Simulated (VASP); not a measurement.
Here is a VASP 6.6.1 calculation.

Contents of POSCAR:

```
CuCl
1.0
    1.9265841354      1.1123138692      3.1460320469
   -1.9265841354      1.1123138692      3.1460320469
    0.0000000000     -2.2246277384      3.1460320469
Cu Cl
1 1
Direct
    0.9914958157      0.9914958157      0.9914958157
    0.2415041843      0.2415041843      0.2415041843
```

INCAR.step1

```
ALGO = Normal
EDIFF = 1E-5
ENCUT = 520
GGA = PE
GGA_COMPAT = F
ISIF = 2
ISMEAR = -1
LASPH = T
LCHARG = F
LREAL = F
LWAVE = T
NBANDS = 16
NELM = 120
PREC = Accurate
SIGMA = 0.02
```

The input INCAR.step2:

```
ALGO = Normal
EDIFF = 1E-6
ENCUT = 520
GGA = PE
GGA_COMPAT = F
HFSCREEN = 0.2079
ISIF = 2
ISMEAR = -1
ISTART = 1
LASPH = T
LCHARG = F
LHFCALC = T
LREAL = F
LWAVE = F
NBANDS = 16
NELM = 120
PREC = Accurate
PRECFOCK = Normal
SIGMA = 0.02
```

Contents of KPOINTS:

```
k-points
0
Gamma
  6 6 6
```

Potentials or basis: VASP PAW PBE potentials, release 64 (Cu, Cl).

Run with:

```bash
$ cat potpaw_PBE.64/Cu/POTCAR potpaw_PBE.64/Cl/POTCAR > POTCAR
$ cp INCAR.step1 INCAR
$ mpirun -np 1 vasp_std > vasp.out
$ cp INCAR.step2 INCAR
$ mpirun -np 1 vasp_std > vasp.out
```

Task: Estimate the pressure.

Result: -0.4 GPa.

Task: Predict the band gap on the k mesh.

Result: 2.31 eV.

Caveat: the PAW data sets were made with another functional, which shifts forces and pressure a little.

The HSE06 single point behind this (2 atoms in its input) took 2.2 h of wall time on one MPI rank of Intel Xeon 8259CL. The host was shared with other jobs.
